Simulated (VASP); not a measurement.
# BP (F-43m) in VASP: further runs

The runs below take BP through elastic constants, with LDA.

Program: VASP 6.6.1. These are calculated values, not measurements. Logs are shortened: lines on timing, memory, paths and dates and some standing lists are left out, and cuts for length are marked.

## 1. The cell of the first run

The structure is cubic, space group F-43m (No. 216). The conventional cell has a = 4.295 Å, b = 4.295 Å, c = 4.295 Å, α = 90.00°, β = 90.00°, γ = 90.00°. B (site symmetry -43m) has 4 P at 1.86 Å within 2.5 Å. P (site symmetry -43m) has 4 B at 1.86 Å within 2.5 Å.

## 2. Elastic constants, LDA

The input, INCAR:

```
ALGO = Normal ; EDIFF = 1E-8
ENCUT = 600 ; GGA = CA
IBRION = 6 ; ISIF = 3
ISMEAR = 0 ; LASPH = True
LCHARG = False ; LREAL = False
LWAVE = False ; NBANDS = 11
NELM = 80 ; NFREE = 2
NSW = 1 ; POTIM = 0.015
PREC = Accurate ; SIGMA = 0.01
```

The input, KPOINTS:

```
k-points
0
Gamma
  10 10 10
```

The input, POSCAR:

```
BP
1.0
    0.0000000000      2.1476551804      2.1476551804
    2.1476551804      0.0000000000      2.1476551804
    2.1476551804      2.1476551804      0.0000000000
B P
1 1
Direct
    0.0000000000      0.0000000000      0.0000000000
    0.7500000000      0.7500000000      0.7500000000
```

Potentials or basis: VASP PAW LDA potentials, release 64 (B, P).

Command:

```console
cat potpaw_LDA.64/B/POTCAR potpaw_LDA.64/P/POTCAR > POTCAR
mpirun -np 1 vasp_std > vasp.out
```

OUTCAR:

```text
EDIFF = 1E-8
   ENCUT = 600
   GGA = CA
   IBRION = 6
   ISIF = 3
   ISMEAR = 0
   LASPH = True
   LREAL = False
   NELM = 80
   NFREE = 2
   NSW = 1
   POTIM = 0.015
   PREC = Accurate

 ion  position               nearest neighbor table
   1  0.000  0.000  0.000-   2 1.86   2 1.86   2 1.86   2 1.86
   2  0.750  0.750  0.750-   1 1.86   1 1.86   1 1.86   1 1.86

  LATTYP: Found a face centered cubic cell.
 ALAT       =     4.2953103608

  Lattice vectors:

 A1 = (   0.0000000000,   2.1476551804,   2.1476551804)
 A2 = (   2.1476551804,   0.0000000000,   2.1476551804)
 A3 = (   2.1476551804,   2.1476551804,   0.0000000000)

Analysis of symmetry for initial positions (statically):
=====================================================================
 Subroutine PRICEL returns:
 Original cell was already a primitive cell.

 Routine SETGRP: Setting up the symmetry group for a
 face centered cubic supercell.

 Subroutine GETGRP returns: Found 24 space group operations
 (whereof 24 operations were pure point group operations)
 out of a pool of 48 trial point group operations.

The static configuration has the point symmetry T_d .

Analysis of symmetry for dynamics (positions and initial velocities):
=====================================================================
 Subroutine PRICEL returns:
 Original cell was already a primitive cell.

 Routine SETGRP: Setting up the symmetry group for a
 face centered cubic supercell.

 Subroutine GETGRP returns: Found 24 space group operations
 (whereof 24 operations were pure point group operations)
 out of a pool of 48 trial point group operations.

The dynamic configuration has the point symmetry T_d .

 Subroutine INISYM returns: Found 24 space group operations
[... 667 lines left out ...]
 k-point    24 :       0.4000    0.3000    0.0000
  band No.  band energies     occupation
      1      -4.0542      2.00000
      2       3.0735      2.00000
      3       4.7873      2.00000
      4       5.4651      2.00000
      5      11.1410      0.00000
      6      12.9775      0.00000
      7      19.9601      0.00000
      8      20.1883      0.00000
      9      25.3531      0.00000
     10      25.8183      0.00000
     11      28.9459      0.00000

 [... further k-points ...]

------------------------ aborting loop because EDIFF is reached ----------------------------------------

  FORCE on cell =-STRESS in cart. coord.  units (eV):
  Direction    XX          YY          ZZ          XY          YZ          ZX
  --------------------------------------------------------------------------------------
  -------------------------------------------------------------------------------------
  Total        3.6808195      3.6877801      3.6877801      0.0000000     -0.2233026      0.0000000
  in kB      297.6675198    298.2304171    298.2304171      0.0000000    -18.0584624      0.0000000
  external PRESSURE =     298.0427847 kB  Pullay stress =       0.0000000 kB
[... 17 lines left out ...]
  FREE ENERGIE OF THE ION-ELECTRON SYSTEM (eV)
  ---------------------------------------------------
  free  energy   TOTEN  =       -14.1613340627 eV

  energy  without entropy=      -14.1613340627  energy(sigma->0) =      -14.16133406

 INTERNAL STRAIN TENSORS FROM STRAINED CELLS
 ============================================

 INTERNAL STRAIN TENSOR FOR ION    1 for displacements in x,y,z  (eV/Angst):
          X           Y           Z          XY          YZ          ZX
  --------------------------------------------------------------------------------
  x     0.00000    -0.00000    -0.00000     0.00000   -14.88224     0.00000
  y     0.00000    -0.00000    -0.00000     0.00000    -0.00000   -14.88226
  z    -0.00000    -0.00000     0.00000   -14.88340     0.00000     0.00000

 INTERNAL STRAIN TENSORS FROM DISPLACED ATOMS
 ============================================

 INTERNAL STRAIN TENSOR FOR ION    1 for displacements in x,y,z  (eV/Angst):
          X           Y           Z          XY          YZ          ZX
  --------------------------------------------------------------------------------
  x    -0.00000    -0.00000    -0.00000     0.00000   -14.88470     0.00000
  y    -0.00000    -0.00000    -0.00000     0.00000     0.00000   -14.88470
  z    -0.00000    -0.00000    -0.00000   -14.88470     0.00000     0.00000

 INTERNAL STRAIN TENSOR FOR ION    2 for displacements in x,y,z  (eV/Angst):
          X           Y           Z          XY          YZ          ZX
  --------------------------------------------------------------------------------
  x     0.00000    -0.00000    -0.00000     0.00000    14.88016     0.00000
  y     0.00000     0.00000     0.00000     0.00000     0.00000    14.88016
  z    -0.00000    -0.00000     0.00000    14.88016     0.00000     0.00000

 Eigenvectors and eigenvalues of the dynamical matrix
 ----------------------------------------------------

   1 f  =   28.010313 THz   175.993988 2PiTHz  934.323474 cm-1   115.841295 meV
             X         Y         Z           dx          dy          dz
      0.000000  0.000000  0.000000     0.000000    0.000000    0.860976
      3.221483  3.221483  3.221483     0.000000    0.000000   -0.508646
[... 21 lines left out ...]
   6 f/i=    0.000274 THz     0.001720 2PiTHz    0.009130 cm-1     0.001132 meV
             X         Y         Z           dx          dy          dz
      0.000000  0.000000  0.000000    -0.449726    0.237628    0.000000
      3.221483  3.221483  3.221483    -0.761243    0.402229    0.000000

--------------------------------------------------------------------------------------------------------

 ELASTIC MODULI CONTR FROM IONIC RELAXATION (kBar)
 Direction    XX          YY          ZZ          XY          YZ          ZX
 --------------------------------------------------------------------------------
 XX          -0.0000     -0.0000     -0.0000     -0.0000     -0.0000     -0.0000
 YY          -0.0000     -0.0000     -0.0000     -0.0000     -0.0000     -0.0000
 ZZ          -0.0000     -0.0000     -0.0000     -0.0000     -0.0000     -0.0000
 XY          -0.0000     -0.0000     -0.0000   -696.2448      0.0000      0.0000
 YZ          -0.0000     -0.0000     -0.0000      0.0000   -696.2448      0.0000
 ZX          -0.0000     -0.0000     -0.0000      0.0000      0.0000   -696.2448
 --------------------------------------------------------------------------------

 TOTAL ELASTIC MODULI (kBar)
 Direction    XX          YY          ZZ          XY          YZ          ZX
 --------------------------------------------------------------------------------
 XX        4489.8133   1494.0187   1494.0187     -0.0000     -0.0000     -0.0000
 YY        1494.0187   4489.8133   1494.0187     -0.0000     -0.0000     -0.0000
 ZZ        1494.0187   1494.0187   4489.8133     -0.0000     -0.0000     -0.0000
 XY          -0.0000     -0.0000     -0.0000   2390.8355      0.0000     -0.0000
 YZ          -0.0000     -0.0000     -0.0000      0.0000   2390.8355      0.0000
 ZX          -0.0000     -0.0000     -0.0000     -0.0000      0.0000   2390.8355
 --------------------------------------------------------------------------------
```

It took 7.8 min on 1 thread of Intel Xeon 8259CL, shared host; peak memory 0.24 GiB.

Results:

```
Elastic constants C11, C12, C44                         : 479, 179, 239 GPa
Voigt bulk modulus                                      : 279 GPa
Highest phonon frequency at Γ, LO-TO splitting left out : 934 cm⁻¹
```

Phonon frequencies in cm⁻¹ (negative: imaginary):
| q point | frequencies |
| --- | --- |
| (0.000, 0.000, 0.000) | 0 0 0 934 934 934 |

Elastic tensor in Voigt notation (GPa, in the Cartesian axes of the cell as first typed):
```
479 179 179   0   0   0
179 479 179   0   0   0
179 179 479   0   0   0
  0   0   0 239   0   0
  0   0   0   0 239   0
  0   0   0   0   0 239
```

Clamped-ion elastic tensor (GPa):
```
479 179 179   0   0   0
179 479 179   0   0   0
179 179 479   0   0   0
  0   0   0 309   0   0
  0   0   0   0 309   0
  0   0   0   0   0 309
```

Pressure term: the cell is under a pressure of 29.8 GPa, the mean of the first three numbers on the first "in kB" line of OUTCAR. That line isn't among those quoted here. By the convention of its IBRION = 6 tables, VASP leaves the pressure out of the nine constants of the upper-left block (C11, C12, …, C33). The slopes of stress against strain, which give the moduli and decide stability, include it. So 29.8 GPa was added to those nine, and the others, such as C44, are unchanged. That makes C11 479 GPa in place of 449, and the Voigt bulk modulus 279 GPa in place of 249. The table in the OUTCAR excerpt is as VASP printed it.

Caveat: the cell is under stress, which shifts elastic constants.

## 3. Elastic constants, LDA

This run uses another cell than the first one, of 11.32 Å³/atom.

The input, INCAR:

```
SYSTEM = BP
PREC = Accurate ; ENCUT = 600
EDIFF = 1E-8 ; ISMEAR = 0
SIGMA = 0.01 ; LREAL = .False.
LASPH = .True. ; NELM = 80
ALGO = Normal ; ISIF = 3
LWAVE = .False. ; LCHARG = .False.
GGA = CA ; IBRION = 6
NFREE = 2 ; POTIM = 0.015
NSW = 1
```

The input, KPOINTS:

```
regular mesh
0
Gamma
  10 10 10
  0 0 0
```

The input, POSCAR:

```
BP
1.0
    0.0000000000      2.2453815682      2.2453815682
    2.2453815682      0.0000000000      2.2453815682
    2.2453815682      2.2453815682      0.0000000000
B P
1 1
Direct
    0.0000000000      0.0000000000      0.0000000000
    0.7500000000      0.7500000000      0.7500000000
```

Potentials or basis: VASP PAW LDA potentials, release 64 (B, P).

Command:

```console
cat potpaw_LDA.64/B/POTCAR potpaw_LDA.64/P/POTCAR > POTCAR
mpirun -np 1 vasp_std > vasp.out
```

Wall time 13 min (1 thread of Intel Xeon 8259CL, shared host); peak memory 0.26 GiB.

The run converged. Its results:

- Elastic constants C11, C12, C44: 358, 84, 195 GPa
- Voigt bulk modulus: 175 GPa
- Highest phonon frequency at Γ, LO-TO splitting left out: 819 cm⁻¹

Phonon frequencies in cm⁻¹ (negative: imaginary):
| q point | frequencies |
| --- | --- |
| (0.000, 0.000, 0.000) | 0 0 0 819 819 819 |

Elastic tensor in Voigt notation (GPa, in the Cartesian axes of the cell as first typed):
```
358  84  84   0   0   0
 84 358  84   0   0   0
 84  84 358   0   0   0
  0   0   0 195   0   0
  0   0   0   0 195   0
  0   0   0   0   0 195
```

Clamped-ion elastic tensor (GPa):
```
358  84  84   0   0   0
 84 358  84   0   0   0
 84  84 358   0   0   0
  0   0   0 218   0   0
  0   0   0   0 218   0
  0   0   0   0   0 218
```

## 4. Elastic constants, LDA

This run uses another cell than the first one, of 11.32 Å³/atom.

The input, INCAR:

```
SYSTEM = BP
  PREC = Accurate
  ENCUT = 600
  EDIFF = 1E-8
  ISMEAR = 0
  SIGMA = 0.01
  LREAL = .False.
  LASPH = .True.
  NELM = 100
  ALGO = Normal
  ISIF = 3
  LWAVE = .False.
  LCHARG = .False.
  IBRION = 6
  NFREE = 2
  POTIM = 0.015
  NSW = 1
```

KPOINTS is that of step 3.

POSCAR is that of step 3.

Command:

```console
cat potpaw_LDA.64/B/POTCAR potpaw_LDA.64/P/POTCAR > POTCAR
mpirun -np 1 vasp_std > vasp.out
```

It took 7.5 min on 1 thread of Intel Xeon 8259CL, shared host; peak memory 0.26 GiB.

Results (log left out):

- Elastic constants C11, C12, C44: 358, 84, 195 GPa
- Voigt bulk modulus: 175 GPa
- Highest phonon frequency at Γ, LO-TO splitting left out: 819 cm⁻¹

Phonon frequencies in cm⁻¹ (negative: imaginary):
| q point | frequencies |
| --- | --- |
| (0.000, 0.000, 0.000) | 0 0 0 819 819 819 |

Elastic tensor in Voigt notation (GPa, in the Cartesian axes of the cell as first typed):
```
358  84  84   0   0   0
 84 358  84   0   0   0
 84  84 358   0   0   0
  0   0   0 195   0   0
  0   0   0   0 195   0
  0   0   0   0   0 195
```

Clamped-ion elastic tensor (GPa):
```
358  84  84   0   0   0
 84 358  84   0   0   0
 84  84 358   0   0   0
  0   0   0 218   0   0
  0   0   0   0 218   0
  0   0   0   0   0 218
```
